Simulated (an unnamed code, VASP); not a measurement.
Na: VASP beside the unnamed code

File POSCAR:

```
Na
1.0
   -1.7938690634      1.7938690634      1.7938690634
    1.7938690634     -1.7938690634      1.7938690634
    1.7938690634      1.7938690634     -1.7938690634
Na
1
Direct
    0.0000000000      0.0000000000      0.0000000000
```

The input INCAR.step1:

```
ALGO = Normal ; EDIFF = 1E-4
ENCUT = 520 ; GGA = PE
ISMEAR = 0 ; LASPH = T
LCHARG = F ; LREAL = F
LWAVE = T ; NBANDS = 10
NELM = 60 ; PREC = Accurate
SIGMA = 0.1
```

Contents of INCAR.step2:

```
ALGO = Normal ; EDIFF = 1E-7
ENCUT = 520 ; ISIF = 2
ISMEAR = 0 ; ISTART = 1
LASPH = T ; LCHARG = F
LMIXTAU = T ; LREAL = F
LWAVE = F ; METAGGA = R2SCAN
NBANDS = 10 ; NELM = 60
PREC = Accurate ; SIGMA = 0.1
```

KPOINTS

```
k-points
0
Gamma
  8 8 8
```

Input for the unnamed code:

```yaml
crystal:
  lattice:
    - [-1.7938690636, 1.7938690636, 1.7938690636]
    - [1.7938690636, -1.7938690636, 1.7938690636]
    - [1.7938690636, 1.7938690636, -1.7938690636]
  atoms:
    - { symbol: Na, position: [0.0, 0.0, 0.0] }
basis:
  ecutwfc: 500
kpoints:
  mp_grid: { grid: [8, 8, 8] }
hamiltonian:
  xc: r2scan
scf:
  occupations: { method: gaussian, width: 0.1 }
output:
  forces: true
  stress: true
  eigenvalues: true
```

Alike in both runs: task single point; functional r2SCAN; k mesh 8 × 8 × 8; occupations gaussian, width 0.1 eV; no spin polarisation.

|  | VASP | unnamed code |
| --- | --- | --- |
| version | VASP 6.6.1 | unnamed code |
| potentials or method | VASP PAW PBE potentials, release 64 (Na_pv) | scalar-relativistic, plane waves, PAW |
| plane-wave cutoff (eV) | 520 | 500 |
| valence electrons in the cell | 7 | 9 |

|  | VASP | unnamed code | unnamed code less VASP |
| --- | --- | --- | --- |
| gap on the k mesh at the Fermi level (eV) | none | none | - |
| pressure (GPa) | 9.5 | 9.3 | -0.21 |

VASP's potentials were made for PBE, not for r2SCAN. A gap of «none» marks a metal or a gap that the smearing closes. The functional is the same, so the differences come from potentials, cutoffs and numerics. VASP's potentials hold 7 valence electrons a cell and the unnamed code's 9, so a difference there can come from the potentials and not from the codes.

How long it took:

- unnamed code: 0.75 s of wall time on 1 thread of an Intel Xeon 6975P-C (Granite Rapids), started by `dft run input.yaml --threads 1 --pin off --max-ram 2560MiB --backend cpu --events-out ev --progress --plain --runs-dir out`.

Each time is that of a single run on a host shared with other jobs, which can slow it. A run may also have computed things that aren't shown. The unnamed code was a development build.
